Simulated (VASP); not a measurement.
Input of a VASP 6.6.1 run:

Contents of POSCAR:

```
InGaN2
1.0
    3.3593858839      0.0000000000      0.0000000000
   -1.6796929419      2.9093135165      0.0000000000
    0.0000000000      0.0000000000      5.5048038406
Ga In N
1 1 2
Direct
    0.3333333333      0.6666666667      0.0024208227
    0.6666666667      0.3333333333      0.5002698725
    0.3333333333      0.6666666667      0.3516954193
    0.6666666667      0.3333333333      0.8956138856
```

INCAR.step1

```
SYSTEM = InGaN2
PREC = Accurate
ENCUT = 500
EDIFF = 1E-8
ISMEAR = 0
SIGMA = 0.01
LREAL = .FALSE.
LASPH = .TRUE.
NELM = 60
ALGO = Normal
LWAVE = .TRUE.
LCHARG = .FALSE.
```

Contents of INCAR.step2:

```
SYSTEM = InGaN2
PREC = Accurate
ENCUT = 500
EDIFF = 1E-8
ISMEAR = 0
SIGMA = 0.01
LREAL = .FALSE.
LASPH = .TRUE.
NELM = 1
ALGO = Exact
LWAVE = .TRUE.
LCHARG = .FALSE.
NBANDS = 220
LOPTICS = .TRUE.
ISTART = 1
```

INCAR.step3

```
SYSTEM = InGaN2
PREC = Accurate
ENCUT = 500
EDIFF = 1E-8
ISMEAR = 0
SIGMA = 0.01
LREAL = .FALSE.
LASPH = .TRUE.
ALGO = EVGW0
LWAVE = .FALSE.
LCHARG = .FALSE.
NELMGW = 1
NBANDS = 220
ENCUTGW = 140.0
NOMEGA = 96
PRECFOCK = Fast
ISTART = 1
NBANDSGW = 26
OMEGAMAX = 20
```

KPOINTS

```
regular mesh
0
G
  6 6 2
  0 0 0
```

Potentials or basis: VASP PAW LDA potentials, release 64 (Ga_d_GW, In_d_GW, N_GW).

Command:

```sh
$ cat potpaw_LDA.64/Ga_d_GW/POTCAR potpaw_LDA.64/In_d_GW/POTCAR potpaw_LDA.64/N_GW/POTCAR > POTCAR
$ cp INCAR.step1 INCAR
$ mpirun -np 1 vasp_std > vasp.out
$ cp INCAR.step2 INCAR
$ mpirun -np 1 vasp_std > vasp.out
$ cp INCAR.step3 INCAR
$ mpirun -np 1 vasp_std > vasp.out
```

(1) Estimate the quasiparticle gap.

(2) What does it give for the least direct quasiparticle gap?

(3) What does it give for the band gap of the starting levels on the mesh?

(4) Predict the least direct gap of the starting levels on the mesh.

Results:

(1) 0.97 eV.

(2) 0.97 eV.

(3) 0.35 eV.

(4) 0.35 eV.

Caveat: the k points lie up to 0.57 Å⁻¹ apart; bands, screening cutoff and mesh are small and nothing is extrapolated, so the quasiparticle values aren't converged; spin-orbit coupling is left out, which moves the levels of the heavy elements.

Cost: the VASP run behind this (4 atoms in its input) needed 15 min of wall time on one MPI rank of Intel Xeon 6975P-C (Granite Rapids). The host was shared with other jobs, which can slow a run.
